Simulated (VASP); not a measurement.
# Al14SiO24 (a cell with a defect) in VASP: a series of runs

Al14SiO24 (a cell with a defect) is run at these levels: r2SCAN, HSE06; tasks: single point.

All numbers are computed with VASP 6.6.1; they aren't measurements. Logs are shortened: lines on timing, memory, paths and dates and some standing lists are left out, and cuts for length are marked.

### Step 1. The cell of the first run

The cell holds a defect, 39 atoms: a = 5.181 Å, b = 10.361 Å, c = 10.361 Å, α = 55.29°, β = 55.29°, γ = 55.29°.

### Step 2. Single point, r2SCAN

POSCAR

```
Al14SiO24
1.0
    2.4039417600      1.3879164200      4.3742070900
   -4.8078835200      2.7758328500      8.7484141900
    0.0000000000     -5.5516656900      8.7484141900
Si Al O
1 14 24
Direct
    0.8471620000      0.4127340000      0.4208673600
    0.1458547700      0.0683445900      0.0793998600
    0.3108095000      0.1841485900      0.1876395000
    0.6513052300      0.3221137800      0.8268970400
    0.8504859700      0.4242620100      0.9329859900
    0.1418300600      0.0790623800      0.5754836100
    0.3546030300      0.1902081000      0.6566123200
    0.6582060200      0.8224131500      0.3217196600
    0.8539744400      0.9315290900      0.4235937900
    0.1645641600      0.5751378200      0.0725537700
    0.3843809400      0.6493400000      0.1884537900
    0.6381573000      0.8281571500      0.8277801100
    0.8502256600      0.9273670900      0.9269241400
    0.1488559400      0.5764096800      0.5777379200
    0.3525595300      0.6788038900      0.6746940100
    0.4451182400      0.0279408100      0.3762349200
    0.9753459200      0.1088335400      0.2718453100
    0.0698237900      0.3817373600      0.2264881400
    0.7434526500      0.2224894500      0.0308116200
    0.1938687000      0.2850483700      0.4834219200
    0.5562919000      0.4888624600      0.1080306800
    0.4424195200      0.0303605300      0.8742189000
    0.9422036200      0.1228892500      0.7855748100
    0.0559524100      0.3773664400      0.7232541800
    0.7478131600      0.2256338000      0.5360892500
    0.2503176500      0.2796882900      0.9732933000
    0.5629510800      0.4696278900      0.6233440200
    0.4581521300      0.5344137300      0.3845512100
    0.9443413800      0.6132887900      0.2908484700
    0.0671305600      0.8623349500      0.2229422000
    0.7566559700      0.7205493700      0.0285811500
    0.2515467100      0.7806909800      0.4753922600
    0.5701228400      0.9647951400      0.1243687800
    0.4421706300      0.5294132200      0.8709661300
    0.9442016800      0.6282455100      0.7765277800
    0.0549191600      0.8778214600      0.7210823500
    0.7514747800      0.7233933200      0.5307513600
    0.2450159400      0.7837211200      0.9668397500
    0.5552751500      0.9778484200      0.6228756900
```

INCAR.step1

```
SYSTEM = Al14SiO24
PREC     = Accurate       ! precision mode
ENCUT    = 580            ! plane-wave cutoff, eV
ISMEAR   = -1             ! smearing method
SIGMA    = 0.01           ! smearing width, eV
LREAL    = Auto         
LASPH    = .True.         ! aspherical terms in the spheres
NELM     = 120            ! most SCF steps
NELECT   = 192.0        
NBANDS   = 120            ! bands
GGA      = PE             ! functional
ALGO     = Normal         ! electronic algorithm
EDIFF    = 1E-5           ! SCF threshold, eV
LWAVE    = .True.         ! write WAVECAR
LCHARG   = .False.        ! write CHGCAR
GGA_COMPAT= .False.
```

INCAR.step2

```
SYSTEM = Al14SiO24
PREC     = Accurate       ! precision mode
ENCUT    = 580            ! plane-wave cutoff, eV
EDIFF    = 1E-6           ! SCF threshold, eV
ISMEAR   = -1             ! smearing method
SIGMA    = 0.01           ! smearing width, eV
LREAL    = Auto         
LASPH    = .True.         ! aspherical terms in the spheres
NELM     = 120            ! most SCF steps
ALGO     = Normal         ! electronic algorithm
ISIF     = 2              ! what is computed and relaxed
LWAVE    = .False.        ! write WAVECAR
LCHARG   = .False.        ! write CHGCAR
METAGGA  = R2SCAN         ! meta-GGA
LMIXTAU  = .True.       
NELECT   = 192.0        
NBANDS   = 120            ! bands
ISTART   = 1            
GGA_COMPAT= .False.
```

KPOINTS

```
Automatic mesh
0
Gamma
  1 1 1
  0.25 0.25 0.25
```

Potentials or basis: VASP PAW PBE potentials, release 64 (Si, Al, O).

Run with:

```
$ cat potpaw_PBE.64/Si/POTCAR potpaw_PBE.64/Al/POTCAR potpaw_PBE.64/O/POTCAR > POTCAR
$ cp INCAR.step1 INCAR
$ mpirun -np 1 vasp_std > vasp.out
$ cp INCAR.step2 INCAR
$ mpirun -np 1 vasp_std > vasp.out
```

OUTCAR:

```text
SYSTEM = Al14SiO24
   PREC = Accurate
   ENCUT = 580
   EDIFF = 1E-6
   ISMEAR = -1
   LREAL = Auto
   LASPH = .True.
   NELM = 120
   ISIF = 2
   METAGGA = R2SCAN
   NELECT = 192.0
   ISTART = 1

 ion  position               nearest neighbor table
   1  0.847  0.413  0.421-  20 1.74  18 1.78  28 1.80  25 1.80  29 1.90  27 1.95   6 2.71  10 2.84
                            14 2.84
   2  0.146  0.068  0.079-  17 1.86  22 1.89  30 1.90  19 1.91  33 2.03  26 2.06   3 2.69   9 2.75
                            13 2.82   5 2.84
   3  0.311  0.184  0.188-  18 1.84  17 1.85  16 1.89  26 1.99  19 1.99  33 2.15   2 2.69   4 2.90
                             8 2.91   6 3.19  10 3.23
   4  0.651  0.322  0.827-  23 1.86  26 1.87  27 1.90  19 1.97  34 1.97  24 1.99   5 2.69   7 2.83
                            15 2.86   3 2.90  13 3.23   5 3.27
   5  0.850  0.424  0.933-  21 1.77  26 1.86  35 1.92  19 1.99  24 2.02  34 2.05   4 2.69  10 2.75
                             2 2.84  14 2.85   4 3.27  12 3.29
   6  0.142  0.079  0.575-  25 1.83  36 1.88  20 1.89  16 1.90  39 2.00  23 2.01   7 2.62   1 2.71
                            13 2.82   9 2.85   3 3.19   7 3.24  15 3.27
   7  0.355  0.190  0.657-  25 1.81  24 1.88  20 1.91  39 1.98  22 2.02  23 2.05   6 2.62   4 2.83
                            12 2.91  14 3.20   6 3.24
   8  0.658  0.822  0.322-  33 1.85  29 1.89  32 1.90  30 1.94  16 2.01  37 2.02   9 2.70  15 2.83
                             3 2.91  11 2.92  13 3.23   9 3.28
   9  0.854  0.932  0.424-  17 1.77  39 1.88  32 1.90  16 1.99  37 2.02  30 2.06   8 2.70   2 2.75
                            14 2.85   6 2.85   8 3.28  12 3.30
  10  0.165  0.575  0.073-  18 1.84  21 1.86  34 1.89  31 1.91  38 1.96  29 2.03  11 2.63   5 2.75
                            13 2.83   1 2.84  11 3.22   3 3.23  15 3.27
  11  0.384  0.649  0.188-  21 1.82  28 1.82  31 1.90  30 1.95  29 2.06  38 2.20  10 2.63  12 2.90
[... 19 lines left out ...]
  26  0.250  0.280  0.973-   5 1.86   4 1.87   3 1.99   2 2.06
  27  0.563  0.470  0.623-   4 1.90   1 1.95  14 1.98  15 2.03
  28  0.458  0.534  0.385-   1 1.80  11 1.82  14 1.82
  29  0.944  0.613  0.291-   8 1.89   1 1.90  10 2.03  11 2.06
  30  0.067  0.862  0.223-   2 1.90   8 1.94  11 1.95   9 2.06
  31  0.757  0.721  0.029-  11 1.90  10 1.91  13 1.99  12 2.00
  32  0.252  0.781  0.475-   8 1.90   9 1.90  15 1.94  14 1.99
  33  0.570  0.965  0.124-  13 1.82   8 1.85   2 2.03   3 2.15
  34  0.442  0.529  0.871-  15 1.85  10 1.89   4 1.97   5 2.05
  35  0.944  0.628  0.777-  12 1.91   5 1.92  14 1.94  15 1.99
  36  0.055  0.878  0.721-  15 1.88   6 1.88  13 2.00  12 2.01
  37  0.751  0.723  0.531-  15 1.87  14 1.88   9 2.02   8 2.02
  38  0.245  0.784  0.967-  13 1.83  12 1.85  10 1.96  11 2.20
  39  0.555  0.978  0.623-   9 1.88  12 1.90   7 1.98   6 2.00

  LATTYP: Found a base centered monoclinic cell.
 ALAT       =    14.1357249055
 B/A-ratio  =     0.6802457681
 C/A-ratio  =     0.3664920511
 COS(beta)  =    -0.1016821385

  Lattice vectors:

 A1 = (   7.2118252800,  -1.3879164300,  -4.3742071000)
 A2 = (   2.4039417600,   6.9395821100,  -4.3742071000)
 A3 = (   2.4039417600,   1.3879164200,   4.3742070900)

Analysis of symmetry for initial positions (statically):
=====================================================================
 Subroutine PRICEL returns:
 Original cell was already a primitive cell.

 Routine SETGRP: Setting up the symmetry group for a
 base centered monoclinic supercell.

 Subroutine GETGRP returns: Found  1 space group operations
 (whereof  1 operations were pure point group operations)
 out of a pool of  4 trial point group operations.

The static configuration has the point symmetry C_1 .

Analysis of symmetry for dynamics (positions and initial velocities):
=====================================================================
 Subroutine PRICEL returns:
 Original cell was already a primitive cell.

 Routine SETGRP: Setting up the symmetry group for a
 base centered monoclinic supercell.

 Subroutine GETGRP returns: Found  1 space group operations
 (whereof  1 operations were pure point group operations)
 out of a pool of  4 trial point group operations.

The dynamic configuration has the point symmetry C_1 .

 Subroutine INISYM returns: Found  1 space group operations
 (whereof  1 operations are pure point group operations),
 and found     1 'primitive' translations

[... 103 lines left out ...]
 generate k-points for:    1    1    1

 Generating k-lattice:

  Cartesian coordinates                     Fractional coordinates (reciprocal lattice)
     0.207991728  0.120084080  0.076204287     1.000000000  0.000000000  0.000000000
    -0.103995864  0.060042040  0.038102144    -0.000000000  1.000000000  0.000000000
    -0.000000000 -0.120084080  0.038102144     0.000000000  0.000000000  1.000000000

  Length of vectors
     0.251967932  0.125983966  0.125983966

[... 18 lines left out ...]
   NGXF,Y,Z  is equivalent  to a cutoff of  26.96, 26.96, 26.96 a.u.
 SYSTEM =  Al14SiO24
   PREC   = accura    normal or accurate (medium, high low for compatibility)
   ISTART =      1    job   : 0-new  1-cont  2-samecut
   ICHARG =      0    charge: 1-file 2-atom 10-const
   ISPIN  =      1    spin polarized calculation?
   LNONCOLLINEAR =      F non collinear calculations
   LSORBIT =      F    spin-orbit coupling
   LASPH  =      T    aspherical Exc in radial PAW
   ENCUT  =  580.0 eV  42.63 Ry    6.53 a.u.  10.17 20.35 20.35*2*pi/ulx,y,z
   NELM   =    120;   NELMIN=  2; NELMDL=  0     # of ELM steps
   EDIFF  = 0.1E-05   stopping-criterion for ELM
   LREAL  =      T    real-space projection
   EDIFFG = 0.1E-04   stopping-criterion for IOM
   NSW    =      0    number of steps for IOM
   IBRION =     -1    ionic relax: 0-MD 1-quasi-New 2-CG
   NFREE  =      0    steps in history (QN), initial steepest desc. (CG)
   ISIF   =      2    stress and relaxation
   ISYM   =      2    0-nonsym 1-usesym 2-fastsym
   POTIM  = 0.5000    time-step for ionic-motion
   TEBEG  =    0.0;   TEEND  =   0.0 temperature during run
   PSTRESS=    0.0 pullay stress
   NELECT =     192.0000    total number of electrons
   NUPDOWN=      -1.0000    fix difference up-down
   EMIN   =  10.00;   EMAX   =-10.00  energy-range for DOS
   EFERMI =   0.00;   METHOD = LEGACY
   ISMEAR =    -1;   SIGMA  =   0.01  broadening in eV -4-tet -1-fermi 0-gaus
   EFERMI_NEDOS =   21; number of points for ismear=-14 and -15
   IALGO  =     38    algorithm
   IMIX   =      4    mixing-type and parameters
     AMIX     =   0.40;   BMIX     =  1.00
     AMIX_MAG =   1.60;   BMIX_MAG =  1.00
  volume/ion in A,a.u.               =       8.98        60.61
  Fermi-wavevector in a.u.,A,eV,Ry     =   1.339808  2.531870 24.423628  1.795086
  Thomas-Fermi vector in A             =   2.468171
   LORBIT       =      0    0 simple, 1 ext, 2 COOP (PROOUT), +10 PAW based schemes
   METAGGA = R2SCAN    functional components
   LHFCALC =     F    Hartree Fock is set to
   AEXX    =    0.0000 exact exchange contribution
   IVDW    =     0    specifies the selected vdW correction
   LEPSILON=     F    determine dielectric tensor
   LRPA    =     F    only Hartree local field effects (RPA)
 non-spin polarized calculation
  energy-cutoff  :      580.00
  volume of cell :      350.27
 maximum number of plane-waves:     11107
 NGX is ok and might be reduce to    40
   NGX = 21   NGY = 41   NGZ = 41

 number of electron     192.0000007 magnetization

 Free energy of the ion-electron system (eV)
  ---------------------------------------------------
  ext. energy  EPLUGINS =         0.00000000
  ---------------------------------------------------
  free energy    TOTEN  =      -357.36944715 eV

  energy without entropy =     -357.36944715  energy(sigma->0) =     -357.36944715

 E-fermi :   5.9394     XC(G=0): -11.9669

 val. band max:        5.6471479300   @ k =   0.2500   0.2500   0.2500
 cond. band min:      12.3704832760   @ k =   0.2500   0.2500   0.2500
 fundamental gap:      6.7233353460
 Fermi energy:         5.9394379283

 k-point     1 :       0.2500    0.2500    0.2500
  band No.  band energies     occupation
      1     -15.0183      2.00000
      2     -14.1660      2.00000
      3     -13.9988      2.00000
      4     -13.9793      2.00000
      5     -13.8597      2.00000
      6     -13.8320      2.00000
[... 100 lines left out ...]
    107      15.6819      0.00000
    108      15.7995      0.00000
 [bands above 108 left out]

------------------------ aborting loop because EDIFF is reached ----------------------------------------

  FORCE on cell =-STRESS in cart. coord.  units (eV):
  Direction    XX          YY          ZZ          XY          YZ          ZX
  --------------------------------------------------------------------------------------
  -------------------------------------------------------------------------------------
  Total       -0.1160814      1.2463032      9.1850602      1.3661190     -0.4080312     -0.2500623
  in kB       -0.5309768      5.7008084     42.0140696      6.2488668     -1.8664060     -1.1438288
  external PRESSURE =      15.7279670 kB  Pullay stress =       0.0000000 kB

 VOLUME and BASIS-vectors are now :
 -----------------------------------------------------------------------------
  energy-cutoff  :      580.00
  volume of cell :      350.27
      direct lattice vectors                 reciprocal lattice vectors
     2.403941760  1.387916420  4.374207090     0.207991728  0.120084080  0.076204287
    -4.807883520  2.775832850  8.748414190    -0.103995864  0.060042040  0.038102144
     0.000000000 -5.551665690  8.748414190    -0.000000000 -0.120084080  0.038102144

 POSITION                                       TOTAL-FORCE (eV/Angst)
 -----------------------------------------------------------------------------------
      0.05215     -0.01504     10.99835         0.055354      0.058394     -0.092632
      0.02203     -0.04865      1.93053        -0.038881     -0.015990      0.065932
     -0.13820     -0.09917      4.61210        -0.060483     -0.021591     -0.023337
      0.01701     -2.79256     12.90097         0.003626     -0.036276      0.055814
      0.00472     -2.82154     15.59397         0.010810     -0.046019     -0.009201
     -0.03917     -2.77858      6.34663        -0.003102      0.033700      0.038413
[... 31 lines left out ...]
     -3.17904     -2.85203     16.38638         0.009417      0.005121     -0.044766
     -3.36653      0.02702     16.43269        -0.031894     -0.016352     -0.011667
 -----------------------------------------------------------------------------------
    total drift:                                0.001596     -0.012072      0.000331

  FREE ENERGIE OF THE ION-ELECTRON SYSTEM (eV)
  ---------------------------------------------------
  free  energy   TOTEN  =      -357.3694471517 eV

  energy  without entropy=     -357.3694471517  energy(sigma->0) =     -357.36944715
```

It took 13 min on 1 thread of Oxide Virtual Turin-like, shared host; peak memory 0.67 GiB.

Results:

```yaml
Free_energy: -357.3694 eV
Largest_force: 0.290 eV/Å
```

Forces in eV/Å, atoms in the order of the input:
```
Si   0.055  0.058 -0.093
Al  -0.039 -0.016  0.066
Al  -0.060 -0.022 -0.023
Al   0.004 -0.036  0.056
Al   0.011 -0.046 -0.009
Al  -0.003  0.034  0.038
Al   0.002  0.054 -0.041
Al   0.002  0.013  0.055
Al  -0.050  0.015 -0.006
Al   0.042 -0.026  0.030
Al   0.064 -0.037 -0.020
Al  -0.016  0.012  0.041
Al   0.007 -0.006 -0.015
Al   0.013  0.004  0.026
Al  -0.010  0.004 -0.033
O    0.035 -0.019 -0.008
O    0.259  0.047 -0.092
O    0.008  0.015  0.131
O    0.003  0.080 -0.005
O   -0.087 -0.243 -0.131
O   -0.193  0.178 -0.096
O    0.084 -0.046  0.010
O   -0.014  0.032 -0.040
O   -0.027 -0.018 -0.010
O    0.018 -0.038  0.160
O    0.009  0.003 -0.002
O   -0.056 -0.030 -0.005
O   -0.026  0.006  0.136
O   -0.029  0.036 -0.027
O   -0.048 -0.031  0.000
O   -0.024  0.035  0.004
O    0.040 -0.044 -0.008
O    0.017 -0.001 -0.043
O    0.020  0.012  0.005
O    0.030  0.046 -0.004
O   -0.009 -0.032  0.011
O   -0.008  0.018 -0.001
O    0.009  0.005 -0.045
O   -0.032 -0.016 -0.012
```

Caveat: the k points lie up to 1.22 Å⁻¹ apart, too coarse for converged energies, forces and pressures; the cell carries a net charge on a neutralising background, which shifts energy and pressure; the cell is charged against a uniform background, so pressure and absolute levels hang on convention; the PAW data sets were made with another functional, which shifts forces and pressure a little.

### Step 3. Single point, HSE06

POSCAR

```
Al14SiO24
1.0
    2.4039417600      1.3879164200      4.3742070900
   -4.8078835200      2.7758328500      8.7484141900
    0.0000000000     -5.5516656900      8.7484141900
Si Al O
1 14 24
Direct
    0.6540020100      0.3306105100      0.3376375700
    0.1485920200      0.0767054700      0.0716264000
    0.3522543800      0.1736563500      0.1740137000
    0.6472395000      0.3277773500      0.8188884500
    0.8430228200      0.4296890200      0.9279649200
    0.1466618000      0.0947998900      0.5601681900
    0.3594398600      0.1759280900      0.6713234700
    0.6507366900      0.8183973800      0.3261403700
    0.8498786300      0.9245049300      0.4282962600
    0.1168693100      0.5629650600      0.1010351000
    0.3366447000      0.6788512900      0.1752643400
    0.6509811200      0.8244580200      0.8230756700
    0.8630157600      0.9236557400      0.9222412100
    0.1904122900      0.5637688500      0.5662239500
    0.3553226300      0.6720001400      0.6820505800
    0.4452470100      0.0281587700      0.3730332600
    0.9383286000      0.1280368800      0.2807406300
    0.0430166900      0.3669027100      0.2158784000
    0.7496725200      0.2206693500      0.0269946700
    0.3075213500      0.2679500200      0.4653434300
    0.5568660800      0.4605587500      0.1371203100
    0.4462750500      0.0303303500      0.8725839200
    0.9459507200      0.1285319500      0.7725069600
    0.0561095900      0.3751625600      0.7224376300
    0.7534042700      0.2154033700      0.5247649100
    0.2496879900      0.2759992100      0.9696882400
    0.5258730400      0.4795380800      0.6415771800
    0.4314703800      0.5249433900      0.3686397300
    0.9449374900      0.6433334800      0.2615723000
    0.0589607100      0.8804282800      0.2210098700
    0.7445343800      0.7228258600      0.0298626700
    0.2508708000      0.7780960700      0.4707345400
    0.5570055000      0.9748633800      0.1221579800
    0.4340735000      0.5284656100      0.8880644800
    0.9310844000      0.6270146300      0.7856436100
    0.0588064200      0.8771669900      0.7200606900
    0.7577290700      0.7205913900      0.5279350900
    0.2561365000      0.7845709000      0.9667205500
    0.5590486500      0.9658140100      0.6275295200
```

INCAR.step1

```
ALGO = Normal ; EDIFF = 1E-5
ENCUT = 520 ; GGA = PE
GGA_COMPAT = F ; ISIF = 2
ISMEAR = -1 ; LASPH = T
LREAL = Auto ; LWAVE = T
NBANDS = 120 ; NELECT = 192.0
NELM = 120 ; PREC = Accurate
SIGMA = 0.01
```

INCAR.step2

```
ALGO = Normal ; EDIFF = 1E-6
ENCUT = 520 ; GGA = PE
GGA_COMPAT = F ; HFSCREEN = 0.2079
ISIF = 2 ; ISMEAR = -1
ISTART = 1 ; LASPH = T
LCHARG = T ; LELF = T
LHFCALC = T ; LREAL = Auto
LVHAR = T ; LWAVE = F
NBANDS = 120 ; NELECT = 192.0
NELM = 120 ; PREC = Accurate
PRECFOCK = Fast ; SIGMA = 0.01
```

KPOINTS is that of step 2.

Potentials or basis: VASP PAW PBE potentials, release 64 (Si, Al, O).

Run with:

```
$ cat potpaw_PBE.64/Si/POTCAR potpaw_PBE.64/Al/POTCAR potpaw_PBE.64/O/POTCAR > POTCAR
$ cp INCAR.step1 INCAR
$ mpirun -np 1 vasp_std > vasp.out
$ cp INCAR.step2 INCAR
$ mpirun -np 1 vasp_std > vasp.out
```

Run time: 14 min. Hardware: 1 thread of Oxide Virtual Turin-like, shared host; peak memory 0.67 GiB.

It converged, with:

```
Free energy   : -336.8388 eV
Largest force : 0.388 eV/Å
```

Forces on the atoms (eV/Å):
```
Si  -0.046 -0.021  0.105
Al   0.007  0.008  0.012
Al  -0.023 -0.008 -0.015
Al  -0.007  0.055 -0.008
Al  -0.025  0.007 -0.034
Al  -0.050  0.031  0.029
Al  -0.006  0.050 -0.038
Al   0.044 -0.026 -0.011
Al   0.026 -0.022 -0.032
Al  -0.022 -0.074  0.015
Al  -0.012 -0.063 -0.040
Al   0.007 -0.010 -0.014
Al   0.019  0.022 -0.030
Al   0.066  0.025  0.034
Al   0.045  0.003 -0.061
O    0.027  0.010  0.007
O   -0.025  0.030  0.054
O   -0.019 -0.054 -0.200
O   -0.008  0.020 -0.002
O    0.321  0.009  0.219
O    0.025 -0.027  0.073
O    0.032 -0.007 -0.006
O    0.027  0.026  0.013
O   -0.009 -0.041  0.007
O   -0.013  0.025 -0.237
O    0.016 -0.065 -0.005
O   -0.227 -0.230  0.127
O    0.056 -0.002 -0.204
O   -0.056  0.319  0.122
O   -0.033  0.000  0.010
O   -0.024  0.034 -0.001
O    0.000 -0.001 -0.006
O   -0.064  0.003  0.003
O    0.063  0.014  0.005
O   -0.009 -0.016  0.045
O   -0.001 -0.106 -0.016
O   -0.070  0.052 -0.002
O   -0.011 -0.002  0.049
O   -0.021  0.033  0.034
```

Levels at points of the mesh, in eV from the Fermi level:
| k point | band 94 | band 95 | band 96 | band 97 | band 98 | band 99 |
| --- | --- | --- | --- | --- | --- | --- |
| (0.25, 0.25, 0.25) | -0.69 | -0.47 | -0.29 | 7.50 | 9.48 | 9.98 |

Caveat: the k points lie up to 1.22 Å⁻¹ apart, too coarse for converged energies, forces and pressures; the cell carries a net charge on a neutralising background, which shifts energy and pressure; the cell is charged against a uniform background, so pressure and absolute levels hang on convention; the PAW data sets were made with another functional, which shifts forces and pressure a little.
